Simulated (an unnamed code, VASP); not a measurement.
# TiAl3 in VASP and in the unnamed code

The input INCAR:

```
SYSTEM = TiAl3
PREC = Accurate
ENCUT = 520
EDIFF = 1E-7
ISMEAR = 0
SIGMA = 0.15
LREAL = .FALSE.
LASPH = .TRUE.
NELM = 100
ALGO = Fast
ISIF = 2
LWAVE = .FALSE.
LCHARG = .FALSE.
GGA = PS
NBANDS = 18
```

KPOINTS

```
Automatic mesh
0
G
  12 12 12
  0 0 0
```

Contents of POSCAR:

```
TiAl3
1.0
    3.9483448106      0.0000000000      0.0000000000
    0.0000000000      3.9483448106      0.0000000000
    0.0000000000      0.0000000000      3.9483448106
Ti Al
1 3
Direct
    0.1519624118      0.0000000000      0.0000000000
    0.5000000000      0.5000000000      0.0000000000
    0.5000000000      0.0000000000      0.5000000000
    0.0000000000      0.5000000000      0.5000000000
```

Input for the unnamed code:

```yaml
crystal:
  lattice:
    - [3.9483448106, 0.0, 0.0]
    - [0.0, 3.9483448106, 0.0]
    - [0.0, 0.0, 3.9483448106]
  atoms:
    - { symbol: Ti, position: [0.1519624118, 0.0, 0.0] }
    - { symbol: Al, position: [0.5, 0.5, 0.0] }
    - { symbol: Al, position: [0.5, 0.0, 0.5] }
    - { symbol: Al, position: [0.0, 0.5, 0.5] }
basis:
  ecutwfc: 420
kpoints:
  mp_grid: { grid: [12, 12, 12] }
hamiltonian:
  xc: pbesol
scf:
  occupations: { method: gaussian, width: 0.15 }
output:
  forces: true
  stress: true
  eigenvalues: true
```

Alike in both runs: task single point; functional PBEsol; k mesh 12 × 12 × 12; occupations gaussian, width 0.15 eV; no spin polarisation.

|  | VASP | unnamed code |
| --- | --- | --- |
| version | VASP 6.6.1 | unnamed code |
| potentials or method | VASP PAW PBE potentials, release 64 (Ti_sv, Al) | scalar-relativistic, plane waves, PAW |
| plane-wave cutoff (eV) | 520 | 420 |
| valence electrons in the cell | 21 | 21 |

|  | VASP | unnamed code | unnamed code less VASP |
| --- | --- | --- | --- |
| gap on the k mesh at the Fermi level (eV) | none | none | - |
| pressure (GPa) | 11.3 | 11.2 | -0.07 |
| traceless stress, the component that is largest in VASP (GPa) | 0.87 | 0.89 | +0.016 |
| rms of the force components (eV/Å) | 2.049 | 2.046 | -0.0028 |

VASP's potentials were made for PBE, not for PBEsol. Atom by atom the forces differ by 0.003 eV/Å (rms over components). A gap of «none» marks a metal or a gap that the smearing closes. With one functional, cell and mesh, what is left measures potentials, basis and numerics.

Run times:

|  | VASP | unnamed code |
| --- | --- | --- |
| wall time | not given | 7.4 s |
| run on | 1 core | 1 thread |
| processor | Intel Xeon Platinum 8124M (Skylake/Cascade Lake) | Intel Xeon 6975P-C (Granite Rapids) |
| launch command | `mpirun -np 1 vasp_std > vasp.out` | `dft run input.yaml --threads 1 --pin off --max-ram 2560MiB --backend cpu --events-out ev --progress --plain --runs-dir out` |

Each time is that of a single run on a host shared with other jobs, which can slow it. A time includes anything else that the run computed. The unnamed code was a development build.
